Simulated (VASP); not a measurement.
# Cr (Im-3m) in VASP: a series of runs

Runs on Cr. Level: PBE. Tasks: single point.

Everything below comes from runs of VASP 6.6.1. Logs are shortened: lines on timing, memory, paths and dates and some standing lists are left out, and cuts for length are marked.

## Step 1: The cell of the first run

The structure is cubic, space group Im-3m (No. 229). The conventional cell has a = 2.849 Å, b = 2.849 Å, c = 2.849 Å, α = 90.00°, β = 90.00°, γ = 90.00°. Cr (site symmetry m-3m) has 14 Cr at 2.47 to 2.85 Å within 3.3 Å.

## Step 2: Single point, PBE

Contents of INCAR:

```
SYSTEM = Cr
PREC = Accurate
ENCUT = 500
EDIFF = 1E-6
ISMEAR = 0
SIGMA = 0.01
LREAL = .False.
LASPH = .True.
NELM = 120
ALGO = Normal
ISIF = 2
LWAVE = .False.
LCHARG = .False.
GGA = PE
NBANDS = 12
GGA_COMPAT = .False.
```

Contents of KPOINTS:

```
regular mesh
0
Gamma
  15 15 15
  0 0 0
```

Contents of POSCAR:

```
Cr
1.0
   -1.4243177237      1.4243177237      1.4243177237
    1.4243177237     -1.4243177237      1.4243177237
    1.4243177237      1.4243177237     -1.4243177237
Cr
1
Direct
    0.0000000000      0.0000000000      0.0000000000
```

Potentials or basis: VASP PAW PBE potentials, release 64 (Cr_pv).

The run is started by

```sh
cat potpaw_PBE.64/Cr_pv/POTCAR > POTCAR
mpirun -np 1 vasp_std > vasp.out
```

OUTCAR:

```text
SYSTEM = Cr
   PREC = Accurate
   ENCUT = 500
   EDIFF = 1E-6
   ISMEAR = 0
   LREAL = .False.
   LASPH = .True.
   NELM = 120
   ISIF = 2
   GGA = PE

 ion  position               nearest neighbor table
   1  0.000  0.000  0.000-

  LATTYP: Found a body centered cubic cell.
 ALAT       =     2.8486354474

  Lattice vectors:

 A1 = (  -1.4243177237,   1.4243177237,   1.4243177237)
 A2 = (   1.4243177237,  -1.4243177237,   1.4243177237)
 A3 = (   1.4243177237,   1.4243177237,  -1.4243177237)

Analysis of symmetry for initial positions (statically):
=====================================================================
 Subroutine PRICEL returns:
 Original cell was already a primitive cell.

 Routine SETGRP: Setting up the symmetry group for a
 body centered cubic supercell.

 Subroutine GETGRP returns: Found 48 space group operations
 (whereof 48 operations were pure point group operations)
 out of a pool of 48 trial point group operations.

The static configuration has the point symmetry O_h .

Analysis of symmetry for dynamics (positions and initial velocities):
=====================================================================
 Subroutine PRICEL returns:
 Original cell was already a primitive cell.

 Routine SETGRP: Setting up the symmetry group for a
 body centered cubic supercell.

 Subroutine GETGRP returns: Found 48 space group operations
 (whereof 48 operations were pure point group operations)
 out of a pool of 48 trial point group operations.

The dynamic configuration has the point symmetry O_h .

 Subroutine INISYM returns: Found 48 space group operations
 (whereof 48 operations are pure point group operations),
 and found     1 'primitive' translations

----------------------------------------------------------------------------------------

                                     Primitive cell

  volume of cell :      11.5579

  direct lattice vectors                    reciprocal lattice vectors
    -1.424317724  1.424317724  1.424317724     0.000000000  0.351045270  0.351045270
     1.424317724 -1.424317724  1.424317724     0.351045270  0.000000000  0.351045270
     1.424317724  1.424317724 -1.424317724     0.351045270  0.351045270  0.000000000

  length of vectors
     2.466990664  2.466990664  2.466990664     0.496452982  0.496452982  0.496452982

  position of ions in fractional coordinates (direct lattice)
     0.000000000  0.000000000  0.000000000

[... 82 lines left out ...]
   ISYM   =      2    0-nonsym 1-usesym 2-fastsym
   POTIM  = 0.5000    time-step for ionic-motion
   TEBEG  =    0.0;   TEEND  =   0.0 temperature during run
   PSTRESS=    0.0 pullay stress
   NELECT =      12.0000    total number of electrons
   NUPDOWN=      -1.0000    fix difference up-down
   EMIN   =  10.00;   EMAX   =-10.00  energy-range for DOS
   EFERMI =   0.00;   METHOD = LEGACY
   ISMEAR =     0;   SIGMA  =   0.01  broadening in eV -4-tet -1-fermi 0-gaus
   EFERMI_NEDOS =   21; number of points for ismear=-14 and -15
   IALGO  =     38    algorithm
   IMIX   =      4    mixing-type and parameters
     AMIX     =   0.40;   BMIX     =  1.00
     AMIX_MAG =   1.60;   BMIX_MAG =  1.00
  volume/ion in A,a.u.               =      11.56        78.00
  Fermi-wavevector in a.u.,A,eV,Ry     =   1.657709  3.132616 37.388811  2.748000
  Thomas-Fermi vector in A             =   2.745415
   LORBIT       =      0    0 simple, 1 ext, 2 COOP (PROOUT), +10 PAW based schemes
   GGA     = PE    functional components
   LHFCALC =     F    Hartree Fock is set to
   AEXX    =    0.0000 exact exchange contribution
   IVDW    =     0    specifies the selected vdW correction
   LEPSILON=     F    determine dielectric tensor
   LRPA    =     F    only Hartree local field effects (RPA)
 non-spin polarized calculation
 Gauss-broadening in eV      SIGMA  =   0.01
  energy-cutoff  :      500.00
  volume of cell :       11.56
 maximum number of plane-waves:       321
 NGX is ok and might be reduce to    18
   NGX =  9   NGY =  9   NGZ =  9

 number of electron      11.9999993 magnetization

 Free energy of the ion-electron system (eV)
  ---------------------------------------------------
  ext. energy  EPLUGINS =         0.00000000
  ---------------------------------------------------
  free energy    TOTEN  =        -9.50851527 eV

  energy without entropy =       -9.50832456  energy(sigma->0) =       -9.50841992

 E-fermi :  10.9933     XC(G=0): -13.6671

 val. band max:       10.9876397267   @ k =   0.0667   0.0667   0.0667
 cond. band min:      10.9947429232   @ k =  -0.2667   0.3333   0.1333
 fundamental gap:      0.0071031965
 Fermi energy:        10.9933233424

 k-point     1 :       0.0000    0.0000    0.0000
  band No.  band energies     occupation
      1     -31.7381      2.00000
      2     -31.7381      2.00000
      3     -31.7381      2.00000
      4       3.1096      2.00000
      5      10.0721      2.00000
      6      10.0721      2.00000
      7      10.0721      2.00000
      8      12.1259      0.00000
      9      12.1259      0.00000
     10      18.1080      0.00000
     11      33.2594      0.00000
     12      33.2594      0.00000
[... 331 lines left out ...]
 k-point    24 :       0.4000    0.2000    0.0000
  band No.  band energies     occupation
      1     -32.5389      2.00000
      2     -32.1552      2.00000
      3     -31.8290      2.00000
      4       7.4341      2.00000
      5       8.6245      2.00000
      6       9.8508      2.00000
      7      12.0764      0.00000
      8      12.7188      0.00000
      9      16.6797      0.00000
     10      18.1010      0.00000
     11      20.8079      0.00000
     12      24.8680      0.00000

 [... further k-points ...]

------------------------ aborting loop because EDIFF is reached ----------------------------------------

  FORCE on cell =-STRESS in cart. coord.  units (eV):
  Direction    XX          YY          ZZ          XY          YZ          ZX
  --------------------------------------------------------------------------------------
  -------------------------------------------------------------------------------------
  Total       -0.0671506     -0.0671506     -0.0671506      0.0000000      0.0000000      0.0000000
  in kB       -9.3084964     -9.3084964     -9.3084964      0.0000000      0.0000000      0.0000000
  external PRESSURE =      -9.3084964 kB  Pullay stress =       0.0000000 kB

 VOLUME and BASIS-vectors are now :
 -----------------------------------------------------------------------------
  energy-cutoff  :      500.00
  volume of cell :       11.56
      direct lattice vectors                 reciprocal lattice vectors
    -1.424317724  1.424317724  1.424317724     0.000000000  0.351045270  0.351045270
     1.424317724 -1.424317724  1.424317724     0.351045270  0.000000000  0.351045270
     1.424317724  1.424317724 -1.424317724     0.351045270  0.351045270  0.000000000

 POSITION                                       TOTAL-FORCE (eV/Angst)
 -----------------------------------------------------------------------------------
      0.00000      0.00000      0.00000         0.000000     -0.000000     -0.000000
 -----------------------------------------------------------------------------------
    total drift:                                0.000000      0.000000      0.000000

  FREE ENERGIE OF THE ION-ELECTRON SYSTEM (eV)
  ---------------------------------------------------
  free  energy   TOTEN  =        -9.5085152727 eV

  energy  without entropy=       -9.5083245633  energy(sigma->0) =       -9.50841992
```

OSZICAR:

```text
N       E                     dE             d eps       ncg     rms          rms(c)
DAV:   1     0.799840227368E+02    0.79984E+02   -0.69196E+03  2896   0.116E+03
DAV:   2    -0.100017672676E+02   -0.89986E+02   -0.86838E+02  2956   0.297E+02
DAV:   3    -0.111823822709E+02   -0.11806E+01   -0.11765E+01  3196   0.407E+01
DAV:   4    -0.111885554653E+02   -0.61732E-02   -0.61731E-02  3060   0.294E+00
DAV:   5    -0.111886316855E+02   -0.76220E-04   -0.76221E-04  3136   0.298E-01    0.129E+01
DAV:   6    -0.953508898018E+01    0.16535E+01   -0.43559E+00  3028   0.353E+01    0.201E+00
DAV:   7    -0.951857151998E+01    0.16517E-01   -0.56814E-02  2952   0.331E+00    0.107E+00
DAV:   8    -0.950970328099E+01    0.88682E-02   -0.41071E-03  3192   0.979E-01    0.279E-01
DAV:   9    -0.950862594369E+01    0.10773E-02   -0.14807E-03  2984   0.640E-01    0.976E-02
DAV:  10    -0.950857663606E+01    0.49308E-04   -0.90685E-04  3028   0.478E-01    0.683E-02
DAV:  11    -0.950851598086E+01    0.60655E-04   -0.17736E-04  2984   0.227E-01    0.190E-03
DAV:  12    -0.950851527273E+01    0.70813E-06   -0.71251E-07  2284   0.102E-02
   1 F= -.95085153E+01 E0= -.95084199E+01  d E =-.190709E-03
```

Wall time 7.8 s (1 thread of Intel Xeon 6975P-C (Granite Rapids), shared host); peak memory 0.12 GiB.

What came out:

| Property | Result |
| --- | --- |
| Free energy | -9.5085 eV |
| Pressure | -0.9 GPa |
| Band gap on the k mesh | zero (band 6 reaches 13.30 eV, above the bottom of band 7 at 10.07 eV) |

Levels at points of the mesh, in eV from the Fermi level:
| k point | band 3 | band 4 | band 5 | band 6 | band 7 | band 8 | band 9 | band 10 |
| --- | --- | --- | --- | --- | --- | --- | --- | --- |
| (0.00, 0.00, 0.00) | -42.73 | -7.88 | -0.92 | -0.92 | -0.92 | 1.13 | 1.13 | 7.11 |

Caveat: the run has no spin polarisation. Spin polarisation is off, so any magnetic state and its effect on volume and gap are missing.

## Step 3: Single point, PBE

Contents of INCAR:

```
PREC = Accurate ; ENCUT = 500
EDIFF = 1E-6 ; ISMEAR = 0
SIGMA = 0.03 ; LREAL = False
LASPH = True ; NELM = 120
ALGO = Normal ; ISIF = 2
LWAVE = False ; LCHARG = True
GGA = PE ; LELF = True
LVHAR = True ; NBANDS = 12
GGA_COMPAT = False
```

Contents of KPOINTS:

```
regular mesh
0
Gamma
  15 15 15
```

POSCAR is that of step 2.

Potentials or basis: VASP PAW PBE potentials, release 64 (Cr_pv).

The run is started by

```sh
cat potpaw_PBE.64/Cr_pv/POTCAR > POTCAR
mpirun -np 1 vasp_std > vasp.out
```

It took 7.8 s on 1 thread of Intel Xeon 6975P-C (Granite Rapids), shared host; peak memory 0.13 GiB.

The run converged. Its results:

```
Free energy            : -9.5090 eV
Pressure               : -1.0 GPa
Band gap on the k mesh : zero (band 6 reaches 13.30 eV, above the bottom of band 7 at 10.07 eV)
```

Levels at points of the mesh, in eV from the Fermi level:
| k point | band 4 | band 5 | band 6 | band 7 | band 8 | band 9 |
| --- | --- | --- | --- | --- | --- | --- |
| (0.00, 0.00, 0.00) | -7.88 | -0.92 | -0.92 | -0.92 | 1.14 | 1.14 |

Caveat: the run has no spin polarisation.

## Step 4: Single point, PBE

Contents of INCAR:

```
  ALGO = Normal
  EDIFF = 1E-6
  ENCUT = 500
  GGA = PE
  GGA_COMPAT = F
  ISIF = 2
  ISMEAR = 0
  LASPH = T
  LCHARG = F
  LREAL = F
  LWAVE = F
  NBANDS = 12
  NELM = 120
  PREC = Accurate
  SIGMA = 0.1
```

Contents of KPOINTS:

```
k-points
0
Gamma
  15 15 15
```

POSCAR is that of step 3.

Potentials or basis: VASP PAW PBE potentials, release 64 (Cr_pv).

The run is started by

```sh
cat potpaw_PBE.64/Cr_pv/POTCAR > POTCAR
mpirun -np 1 vasp_std > vasp.out
```

OUTCAR:

```text
EDIFF = 1E-6
   ENCUT = 500
   GGA = PE
   ISIF = 2
   ISMEAR = 0
   LASPH = T
   LREAL = F
   NELM = 120
   PREC = Accurate

 ion  position               nearest neighbor table
   1  0.000  0.000  0.000-

  LATTYP: Found a body centered cubic cell.
 ALAT       =     2.8486354474

  Lattice vectors:

 A1 = (  -1.4243177237,   1.4243177237,   1.4243177237)
 A2 = (   1.4243177237,  -1.4243177237,   1.4243177237)
 A3 = (   1.4243177237,   1.4243177237,  -1.4243177237)

Analysis of symmetry for initial positions (statically):
=====================================================================
 Subroutine PRICEL returns:
 Original cell was already a primitive cell.

 Routine SETGRP: Setting up the symmetry group for a
 body centered cubic supercell.

 Subroutine GETGRP returns: Found 48 space group operations
 (whereof 48 operations were pure point group operations)
 out of a pool of 48 trial point group operations.

The static configuration has the point symmetry O_h .

Analysis of symmetry for dynamics (positions and initial velocities):
=====================================================================
[... 161 lines left out ...]
 fundamental gap:      0.0243693779
 Fermi energy:        10.9730350002

 k-point     1 :       0.0000    0.0000    0.0000
  band No.  band energies     occupation
      1     -31.7495      2.00000
      2     -31.7495      2.00000
      3     -31.7495      2.00000
      4       3.1093      2.00000
      5      10.0637      2.00000
      6      10.0637      2.00000
      7      10.0637      2.00000
      8      12.1168      0.00000
      9      12.1168      0.00000
     10      18.0916      0.00000
     11      33.2602      0.00000
     12      33.2602      0.00000
[... 331 lines left out ...]
 k-point    24 :       0.4000    0.2000    0.0000
  band No.  band energies     occupation
      1     -32.5499      2.00000
      2     -32.1664      2.00000
      3     -31.8404      2.00000
      4       7.4292      2.00000
      5       8.6179      2.00000
      6       9.8460      2.00000
      7      12.0672      0.00000
      8      12.7093      0.00000
      9      16.6734      0.00000
     10      18.0845      0.00000
     11      20.8021      0.00000
     12      24.8652      0.00000

 [... further k-points ...]
[... 5 lines left out ...]
  --------------------------------------------------------------------------------------
  -------------------------------------------------------------------------------------
  Total       -0.0633974     -0.0633974     -0.0633974      0.0000000     -0.0000000     -0.0000000
  in kB       -8.7882290     -8.7882290     -8.7882290      0.0000000     -0.0000000     -0.0000000
  external PRESSURE =      -8.7882290 kB  Pullay stress =       0.0000000 kB

 VOLUME and BASIS-vectors are now :
 -----------------------------------------------------------------------------
  energy-cutoff  :      500.00
  volume of cell :       11.56
      direct lattice vectors                 reciprocal lattice vectors
    -1.424317724  1.424317724  1.424317724     0.000000000  0.351045270  0.351045270
     1.424317724 -1.424317724  1.424317724     0.351045270  0.000000000  0.351045270
     1.424317724  1.424317724 -1.424317724     0.351045270  0.351045270  0.000000000

 POSITION                                       TOTAL-FORCE (eV/Angst)
 -----------------------------------------------------------------------------------
      0.00000      0.00000      0.00000         0.000000      0.000000     -0.000000
 -----------------------------------------------------------------------------------
    total drift:                                0.000000      0.000000      0.000000

  FREE ENERGIE OF THE ION-ELECTRON SYSTEM (eV)
  ---------------------------------------------------
  free  energy   TOTEN  =        -9.5119151390 eV

  energy  without entropy=       -9.5062336632  energy(sigma->0) =       -9.50907440
```

It took 7.1 s on 1 thread of Intel Xeon 6975P-C (Granite Rapids), shared host; peak memory 0.12 GiB.

Results:

* Free energy: -9.5119 eV
* Pressure: -0.9 GPa
* Band gap on the k mesh: zero (band 6 reaches 13.29 eV, above the bottom of band 7 at 10.06 eV)

Caveat: the run has no spin polarisation. Spin polarisation is off, so any magnetic state and its effect on volume and gap are missing.

(Continued in part 2 of 2.)
